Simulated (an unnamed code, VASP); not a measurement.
# CsRb: VASP beside the unnamed code

File INCAR:

```
SYSTEM = CsRb
  PREC = Accurate
  ENCUT = 520
  EDIFF = 1E-6
  ISMEAR = 0
  SIGMA = 0.15
  LREAL = .False.
  LASPH = .True.
  NELM = 60
  ALGO = Fast
  ISIF = 2
  LWAVE = .False.
  LCHARG = .False.
  NBANDS = 16
```

Contents of KPOINTS:

```
Automatic mesh
0
Gamma
  10 10 6
  0 0 0
```

File POSCAR:

```
CsRb
1.0
    2.9467278666     -4.1255580511      0.0000000000
    2.9467278666      4.1255580511      0.0000000000
    0.0000000000      0.0000000000      8.3899400200
Cs Rb
1 1
Direct
    0.0000000000      0.0000000000      0.0000000000
    0.5000000000      0.5000000000      0.5000000000
```

Input for the unnamed code:

```yaml
crystal:
  lattice:
    - [2.9467278666, -4.1255580511, 0.0]
    - [2.9467278666, 4.1255580511, 0.0]
    - [0.0, 0.0, 8.38994002]
  atoms:
    - { symbol: Cs, position: [0.0, 0.0, 0.0] }
    - { symbol: Rb, position: [0.5, 0.5, 0.5] }
basis:
  ecutwfc: 420
kpoints:
  mp_grid: { grid: [10, 10, 6] }
hamiltonian:
  xc: lda
scf:
  occupations: { method: gaussian, width: 0.15 }
output:
  forces: true
  stress: true
  eigenvalues: true
  write_density: true
  write_potential: true
  elf: true
  volumetric_format: npy
```

Change from the starting cell: strain -0.030 along x and y, +0.000 along z, atoms carried along.

Alike in both runs: task single point; functional LDA; k mesh 10 × 10 × 6; occupations gaussian, width 0.15 eV; no spin polarisation.

|  | VASP | unnamed code |
| --- | --- | --- |
| version | VASP 6.6.1 | unnamed code |
| potentials or method | VASP PAW LDA potentials, release 64 (Cs_sv, Rb_sv) | scalar-relativistic, plane waves, PAW |
| plane-wave cutoff (eV) | 520 | 420 |
| valence electrons in the cell | 18 | 18 |

|  | VASP | unnamed code | unnamed code less VASP |
| --- | --- | --- | --- |
| gap on the k mesh at the Fermi level (eV) | none | none | - |
| pressure (GPa) | -0.4 | -0.4 | +0.01 |

LDA's correlation is that of Perdew and Zunger in VASP and of Perdew and Wang (1992) in the unnamed code. A gap of «none» marks a metal or a gap that the smearing closes.

Neither program's run includes spin-orbit coupling.

Run times:

- unnamed code: 13 s of wall time on 1 thread (processor not recorded), started by `dft run input.yaml --threads 1 --pin off --max-ram 1228MiB --backend cpu --events-out ev --progress --plain --runs-dir out`.

Each time is that of a single run on a shared host, so it is rough. A run may also have computed things that aren't shown. The unnamed code was a development build.
